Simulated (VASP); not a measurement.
# PtS2 in VASP: further runs

Runs on PtS2. Level: PBE+D3(BJ). Tasks: single point.

Program: VASP 6.6.1. These are calculated values, not measurements. Logs are shortened: lines on timing, memory, paths and dates and some standing lists are left out, and cuts for length are marked.

### 1 The cell of the first run

The cell holds a slab with vacuum, 6 atoms: a = 3.541 Å, b = 3.541 Å, c = 22.468 Å, α = 90.00°, β = 90.00°, γ = 120.00°.

### 2 Single point, PBE+D3(BJ)

Contents of INCAR:

```
ALGO = Normal
DIPOL = 0.5 0.5 0.395
EDIFF = 1E-6
ENCUT = 400
GGA = PE
GGA_COMPAT = False
IDIPOL = 3
ISIF = 2
ISMEAR = 0
IVDW = 12
LASPH = True
LCHARG = False
LDIPOL = True
LREAL = False
LWAVE = False
NBANDS = 31
NELM = 120
NELMDL = -8
PREC = Accurate
SIGMA = 0.05
```

Contents of KPOINTS:

```
k-points
0
Gamma
  9 9 1
```

Contents of POSCAR:

```
PtS2
1.0
    3.5412332590      0.0000000000      0.0000000000
   -1.7706166295      3.0667979630      0.0000000000
    0.0000000000      0.0000000000     22.4677897728
Pt S
2 4
Direct
    0.0000000000      0.0000000000      0.2555635201
   -0.3333333333      0.8333333333      0.5348030425
    0.3333333333      0.6666666667      0.3108403166
    0.6666666667      0.3333333333      0.2002867236
    0.0000000000      1.5000000000      0.5900798390
    0.3333333333      1.1666666667      0.4795262460
```

Potentials or basis: VASP PAW PBE potentials, release 64 (Pt, S).

Launch:

```sh
cat potpaw_PBE.64/Pt/POTCAR potpaw_PBE.64/S/POTCAR > POTCAR
mpirun -np 1 vasp_std > vasp.out
```

OUTCAR:

```text
EDIFF = 1E-6
   ENCUT = 400
   GGA = PE
   ISIF = 2
   ISMEAR = 0
   IVDW = 12
   LASPH = True
   LREAL = False
   NELM = 120
   NELMDL = -8
   PREC = Accurate
 IVDW          = 12

 ion  position               nearest neighbor table
   1  0.000  0.000  0.256-   4 2.39   3 2.39   4 2.39   3 2.39   4 2.39   3 2.39
   2  0.667  0.833  0.535-   6 2.39   5 2.39   6 2.39   5 2.39   5 2.39   6 2.39
   3  0.333  0.667  0.311-   1 2.39   1 2.39   1 2.39
   4  0.667  0.333  0.200-   1 2.39   1 2.39   1 2.39
   5  0.000  0.500  0.590-   2 2.39   2 2.39   2 2.39
   6  0.333  0.167  0.480-   2 2.39   2 2.39   2 2.39

  LATTYP: Found a hexagonal cell.
 ALAT       =     3.5412332590
 C/A-ratio  =     6.3446229405

  Lattice vectors:

 A1 = (   3.5412332590,   0.0000000000,   0.0000000000)
 A2 = (  -1.7706166295,   3.0667979630,   0.0000000000)
 A3 = (   0.0000000000,   0.0000000000,  22.4677897728)

Analysis of symmetry for initial positions (statically):
=====================================================================
 Subroutine PRICEL returns:
 Original cell was already a primitive cell.

 Routine SETGRP: Setting up the symmetry group for a
 hexagonal supercell.

 Subroutine GETGRP returns: Found  4 space group operations
 (whereof  2 operations were pure point group operations)
 out of a pool of 24 trial point group operations.

The static configuration has the point symmetry C_1h.
 The point group associated with its full space group is C_2h.

Analysis of symmetry for dynamics (positions and initial velocities):
=====================================================================
 Subroutine PRICEL returns:
 Original cell was already a primitive cell.

 Routine SETGRP: Setting up the symmetry group for a
 hexagonal supercell.

 Subroutine GETGRP returns: Found  4 space group operations
 (whereof  2 operations were pure point group operations)
 out of a pool of 24 trial point group operations.

The dynamic configuration has the point symmetry C_1h.
 The point group associated with its full space group is C_2h.

 Subroutine INISYM returns: Found  4 space group operations
 (whereof  2 operations are pure point group operations),
 and found     1 'primitive' translations

----------------------------------------------------------------------------------------

                                     Primitive cell

  volume of cell :     244.0057

  direct lattice vectors                    reciprocal lattice vectors
     3.541233259  0.000000000  0.000000000     0.282387498  0.163036498  0.000000000
    -1.770616630  3.066797963  0.000000000     0.000000000  0.326072996  0.000000000
     0.000000000  0.000000000 22.467789773     0.000000000  0.000000000  0.044508161

  length of vectors
     3.541233259  3.541233259 22.467789773     0.326072996  0.326072996  0.044508161

  position of ions in fractional coordinates (direct lattice)
     0.000000000  0.000000000  0.255563520
     0.666666667  0.833333333  0.534803043
     0.333333333  0.666666667  0.310840317
     0.666666667  0.333333333  0.200286724
     0.000000000  0.500000000  0.590079839
     0.333333333  0.166666667  0.479526246

  ion indices of the primitive-cell ions
   primitive index   ion index
                 1           1
                 2           2
                 3           3
                 4           4
                 5           5
                 6           6

----------------------------------------------------------------------------------------

 KPOINTS: k-points

Automatic generation of k-mesh.
 Grid dimensions read from file:
 generate k-points for:    9    9    1

 Generating k-lattice:

  Cartesian coordinates                     Fractional coordinates (reciprocal lattice)
     0.031376389  0.018115166  0.000000000     0.111111111 -0.000000000  0.000000000
     0.000000000  0.036230333  0.000000000     0.000000000  0.111111111  0.000000000
     0.000000000  0.000000000  0.044508161     0.000000000  0.000000000  1.000000000

  Length of vectors
     0.036230333  0.036230333  0.044508161

  Shift w.r.t. Gamma in fractional coordinates (k-lattice)
     0.000000000  0.000000000  0.000000000

 Subroutine IBZKPT returns following result:
 ===========================================

 Found     25 irreducible k-points:

 Following reciprocal coordinates:
            Coordinates               Weight
  0.000000  0.000000  0.000000      1.000000
  0.111111 -0.000000  0.000000      2.000000
  0.000000  0.111111  0.000000      4.000000
  0.222222  0.000000  0.000000      2.000000
  0.000000  0.222222  0.000000      4.000000
  0.333333  0.000000  0.000000      2.000000
[... 16 lines left out ...]
 -0.222222 -0.444444  0.000000      4.000000
  0.444444  0.333333  0.000000      4.000000
   k-points           NKPTS =     25   k-points in BZ     NKDIM =     25   number of bands    NBANDS=     31
   number of dos      NEDOS =    301   number of ions     NIONS =      6
   total plane-waves  NPLWV =  86400
   dimension x,y,z NGX =    24 NGY =   24 NGZ =  150
   dimension x,y,z NGXF=    48 NGYF=   48 NGZF=  300
   ions per type =               2   4
   NGX,Y,Z   is equivalent  to a cutoff of  11.27, 11.27, 11.10 a.u.
   NGXF,Y,Z  is equivalent  to a cutoff of  22.53, 22.53, 22.20 a.u.
 SYSTEM =  unknown system
   PREC   = accura    normal or accurate (medium, high low for compatibility)
   ISTART =      0    job   : 0-new  1-cont  2-samecut
   ICHARG =      2    charge: 1-file 2-atom 10-const
   ISPIN  =      1    spin polarized calculation?
   LNONCOLLINEAR =      F non collinear calculations
   LSORBIT =      F    spin-orbit coupling
   LASPH  =      T    aspherical Exc in radial PAW
   ENCUT  =  400.0 eV  29.40 Ry    5.42 a.u.   5.77  5.77 36.64*2*pi/ulx,y,z
   NELM   =    120;   NELMIN=  2; NELMDL= -8     # of ELM steps
   EDIFF  = 0.1E-05   stopping-criterion for ELM
   LREAL  =      F    real-space projection
   EDIFFG = 0.1E-04   stopping-criterion for IOM
   NSW    =      0    number of steps for IOM
   IBRION =     -1    ionic relax: 0-MD 1-quasi-New 2-CG
   NFREE  =      0    steps in history (QN), initial steepest desc. (CG)
   ISIF   =      2    stress and relaxation
   ISYM   =      2    0-nonsym 1-usesym 2-fastsym
   POTIM  = 0.5000    time-step for ionic-motion
   TEBEG  =    0.0;   TEEND  =   0.0 temperature during run
   PSTRESS=    0.0 pullay stress
   NELECT =      44.0000    total number of electrons
   NUPDOWN=      -1.0000    fix difference up-down
   EMIN   =  10.00;   EMAX   =-10.00  energy-range for DOS
   EFERMI =   0.00;   METHOD = LEGACY
   ISMEAR =     0;   SIGMA  =   0.05  broadening in eV -4-tet -1-fermi 0-gaus
   EFERMI_NEDOS =   21; number of points for ismear=-14 and -15
   IALGO  =     38    algorithm
   IMIX   =      4    mixing-type and parameters
     AMIX     =   0.40;   BMIX     =  1.00
     AMIX_MAG =   1.60;   BMIX_MAG =  1.00
  volume/ion in A,a.u.               =      40.67       274.44
  Fermi-wavevector in a.u.,A,eV,Ry     =   0.924895  1.747798 11.638839  0.855431
  Thomas-Fermi vector in A             =   2.050690
   LORBIT       =      0    0 simple, 1 ext, 2 COOP (PROOUT), +10 PAW based schemes
   GGA     = PE    functional components
   LHFCALC =     F    Hartree Fock is set to
   AEXX    =    0.0000 exact exchange contribution
   IVDW    =    12    specifies the selected vdW correction
   LEPSILON=     F    determine dielectric tensor
   LRPA    =     F    only Hartree local field effects (RPA)
 non-spin polarized calculation
 Gauss-broadening in eV      SIGMA  =   0.05
  energy-cutoff  :      400.00
  volume of cell :      244.01
 maximum number of plane-waves:      4458
   NGX = 11   NGY = 11   NGZ = 73

 dipolmoment           0.000000      0.000000      0.000007 electrons x Angstroem

 number of electron      43.9999985 magnetization

 dipolmoment           0.000000      0.000000     -0.000006 electrons x Angstroem

 Free energy of the ion-electron system (eV)
  ---------------------------------------------------
  ext. energy  EPLUGINS =         0.00000000
  ---------------------------------------------------
  free energy    TOTEN  =       -30.90823334 eV

  energy without entropy =      -30.90823334  energy(sigma->0) =      -30.90823334

 E-fermi :  -0.4483     XC(G=0):  -5.4957

 val. band max:       -0.7178246303   @ k =   0.1111   0.1111   0.0000
 cond. band min:       0.8700924136   @ k =   0.2222   0.0000   0.0000
 fundamental gap:      1.5879170439
 Fermi energy:        -0.4483278639

 k-point     1 :       0.0000    0.0000    0.0000
  band No.  band energies     occupation
      1     -14.8960      2.00000
      2     -14.8767      2.00000
      3     -12.7106      2.00000
      4     -12.6623      2.00000
      5      -6.3882      2.00000
      6      -6.3878      2.00000
[... 23 lines left out ...]
     30       5.3408      0.00000
     31       5.5353      0.00000

 k-point     2 :       0.1111   -0.0000    0.0000
  band No.  band energies     occupation
      1     -14.7417      2.00000
      2     -14.7223      2.00000
      3     -12.7406      2.00000
      4     -12.6962      2.00000
      5      -6.3877      2.00000
      6      -6.3693      2.00000
[... 23 lines left out ...]
     30       5.9646      0.00000
     31       6.0021      0.00000

 k-point     3 :       0.0000    0.1111    0.0000
  band No.  band energies     occupation
      1     -14.7416      2.00000
      2     -14.7224      2.00000
      3     -12.7401      2.00000
      4     -12.6966      2.00000
      5      -6.3872      2.00000
      6      -6.3697      2.00000
[... 703 lines left out ...]
     30       7.5790      0.00000
     31       7.8794      0.00000

 k-point    24 :       0.4444    0.3333    0.0000
  band No.  band energies     occupation
      1     -13.1015      2.00000
      2     -13.0917      2.00000
      3     -12.9510      2.00000
      4     -12.9420      2.00000
      5      -6.6442      2.00000
      6      -6.6318      2.00000
[... 23 lines left out ...]
     30       7.5104      0.00000
     31       8.0231      0.00000

 [... further k-points ...]

------------------------ aborting loop because EDIFF is reached ----------------------------------------

 vacuum level on the upper side and lower side of the slab       (xc-potential included)        -0.144        -0.146

 Edisp (eV)   -1.83945

 E8    (eV) :    -0.7635

  FORCE on cell =-STRESS in cart. coord.  units (eV):
  Direction    XX          YY          ZZ          XY          YZ          ZX
  --------------------------------------------------------------------------------------
  -------------------------------------------------------------------------------------
  Total      -0.46312    -0.44731    -0.82489    -0.01369    -0.00192    -0.00333
  in kB      -3.04092    -2.93713    -5.41637    -0.08988    -0.01261    -0.02184
  external pressure =       -3.80 kB  Pullay stress =        0.00 kB

 VOLUME and BASIS-vectors are now :
 -----------------------------------------------------------------------------
  energy-cutoff  :      400.00
  volume of cell :      244.01
      direct lattice vectors                 reciprocal lattice vectors
     3.541233259  0.000000000  0.000000000     0.282387498  0.163036498  0.000000000
    -1.770616630  3.066797963  0.000000000     0.000000000  0.326072996  0.000000000
     0.000000000  0.000000000 22.467789773     0.000000000  0.000000000  0.044508161

 POSITION                                       TOTAL-FORCE (eV/Angst)
 -----------------------------------------------------------------------------------
      0.00000      0.00000      5.74195         0.004151      0.002397      0.054322
      0.88531      2.55566     12.01584        -0.004151     -0.002397     -0.054322
     -0.00000      2.04453      6.98389        -0.003068     -0.001771      0.021394
      1.77062      1.02227      4.50000        -0.001305     -0.000753      0.042499
     -0.88531      1.53340     13.25779         0.001305      0.000753     -0.042499
      0.88531      0.51113     10.77389         0.003068      0.001771     -0.021394
 -----------------------------------------------------------------------------------
    total drift:                                0.000000      0.000000     -0.000236

  FREE ENERGIE OF THE ION-ELECTRON SYSTEM (eV)
  ---------------------------------------------------
  free  energy   TOTEN  =       -32.7476811340 eV

  energy  without entropy=      -32.7476811340  energy(sigma->0) =      -32.74768113

 vacuum level on the upper side and lower side of the slab         5.333         5.331
```

It took 2.6 min on 1 thread of Intel Xeon Platinum 8488C (Sapphire Rapids), shared host; peak memory 0.32 GiB.

What came out:

| Property | Result |
| --- | --- |
| Free energy | -32.7477 eV |
| Largest force | 0.055 eV/Å |
| Band gap on the k mesh | 1.59 eV, indirect (least direct gap 1.67 eV) |
| Dispersion energy per atom | -0.307 eV |

Forces in eV/Å, atoms in the order of the input:
```
Pt   0.004  0.002  0.054
Pt  -0.004 -0.002 -0.054
S   -0.003 -0.002  0.021
S   -0.001 -0.001  0.042
S    0.001  0.001 -0.042
S    0.003  0.002 -0.021
```

Caveat: spin-orbit coupling is left out, which moves the levels of the heavy elements.

### 3 Single point, PBE+D3(BJ)

Contents of INCAR:

```
SYSTEM = PtS2
PREC = Accurate ; ENCUT = 400
EDIFF = 1E-6 ; ISMEAR = 0
SIGMA = 0.05 ; LREAL = .FALSE.
LASPH = .TRUE. ; NELM = 120
ALGO = Normal ; ISIF = 2
LWAVE = .FALSE. ; LCHARG = .FALSE.
LDIPOL = .TRUE. ; IDIPOL = 3
DIPOL = 0.5 0.5 0.395 ; GGA = PE
IVDW = 12 ; NBANDS = 31
GGA_COMPAT = .FALSE. ; NELMDL = -8
```

Contents of KPOINTS:

```
regular mesh
0
G
  9 9 1
  0 0 0
```

Contents of POSCAR:

```
PtS2
1.0
    3.5412332590      0.0000000000      0.0000000000
   -1.7706166295      3.0667979630      0.0000000000
    0.0000000000      0.0000000000     22.4677897728
Pt S
2 4
Direct
    0.0000000000      0.0000000000      0.2555635201
   -0.1666666667      0.6666666667      0.5348030425
    0.3333333333      0.6666666667      0.3108403166
    0.6666666667      0.3333333333      0.2002867236
    0.1666666667      1.3333333333      0.5900798390
    0.5000000000      1.0000000000      0.4795262460
```

Potentials or basis: VASP PAW PBE potentials, release 64 (Pt, S).

Launch:

```sh
cat potpaw_PBE.64/Pt/POTCAR potpaw_PBE.64/S/POTCAR > POTCAR
mpirun -np 1 vasp_std > vasp.out
```

Run time: 2.6 min. Hardware: 1 thread of Intel Xeon Platinum 8488C (Sapphire Rapids), shared host; peak memory 0.33 GiB.

The run converged. Its results:

- Free energy: -32.7425 eV
- Largest force: 0.050 eV/Å
- Band gap on the k mesh: 1.57 eV, indirect (least direct gap 1.66 eV)
- Dispersion energy per atom: -0.307 eV

Forces on the atoms (eV/Å):
```
Pt   0.000  0.010  0.049
Pt   0.000 -0.010 -0.049
S    0.000 -0.016  0.009
S    0.000 -0.007  0.043
S    0.000  0.007 -0.043
S    0.000  0.016 -0.009
```

Levels at points of the mesh, in eV from the valence-band top:
```
           k point  band 20  band 21  band 22  band 23  band 24  band 25
(0.00, 0.00, 0.00)    -0.39    -0.38    -0.38     3.08     3.09     3.09
```

Caveat: spin-orbit coupling is left out, which moves the levels of the heavy elements.

### 4 Single point, PBE+D3(BJ)

Contents of INCAR:

```
SYSTEM = PtS2
ALGO = Normal ; DIPOL = 0.5 0.5 0.395
EDIFF = 1E-6 ; ENCUT = 400
GGA = PE ; GGA_COMPAT = .FALSE.
IDIPOL = 3 ; ISIF = 2
ISMEAR = 0 ; IVDW = 12
LASPH = .TRUE. ; LCHARG = .FALSE.
LDIPOL = .TRUE. ; LREAL = .FALSE.
LWAVE = .FALSE. ; NBANDS = 31
NELM = 120 ; NELMDL = -8
PREC = Accurate ; SIGMA = 0.05
```

Contents of KPOINTS:

```
k-points
0
G
  9 9 1
  0 0 0
```

Contents of POSCAR:

```
PtS2
1.0
    3.5412332590      0.0000000000      0.0000000000
   -1.7706166295      3.0667979630      0.0000000000
    0.0000000000      0.0000000000     22.4677897728
Pt S
2 4
Direct
    0.0000000000      0.0000000000      0.2555635201
    0.0000000000      0.5000000000      0.5348030425
    0.3333333333      0.6666666667      0.3108403166
    0.6666666667      0.3333333333      0.2002867236
    0.3333333333      1.1666666667      0.5900798390
    0.6666666667      0.8333333333      0.4795262460
```

Launch:

```sh
cat potpaw_PBE.64/Pt/POTCAR potpaw_PBE.64/S/POTCAR > POTCAR
mpirun -np 1 vasp_std > vasp.out
```

It took 2.5 min on 1 thread of Intel Xeon Platinum 8488C (Sapphire Rapids), shared host; peak memory 0.33 GiB.

It converged, with:

- Free energy: -32.7424 eV
- Largest force: 0.047 eV/Å
- Band gap on the k mesh: 1.57 eV, indirect (least direct gap 1.67 eV)
- Dispersion energy per atom: -0.307 eV

Forces in eV/Å, atoms in the order of the input:
```
Pt   0.004  0.002  0.047
Pt  -0.004 -0.002 -0.047
S   -0.010 -0.006  0.010
S   -0.005 -0.003  0.043
S    0.005  0.003 -0.043
S    0.010  0.006 -0.010
```

Levels at points of the mesh, in eV from the valence-band top:
```
           k point  band 18  band 19  band 20  band 21  band 22  band 23  band 24  band 25  band 26  band 27
(0.00, 0.00, 0.00)    -0.53    -0.39    -0.39    -0.38    -0.38     3.08     3.09     3.10     3.11     5.30
```

Caveat: spin-orbit coupling is left out, which moves the levels of the heavy elements.
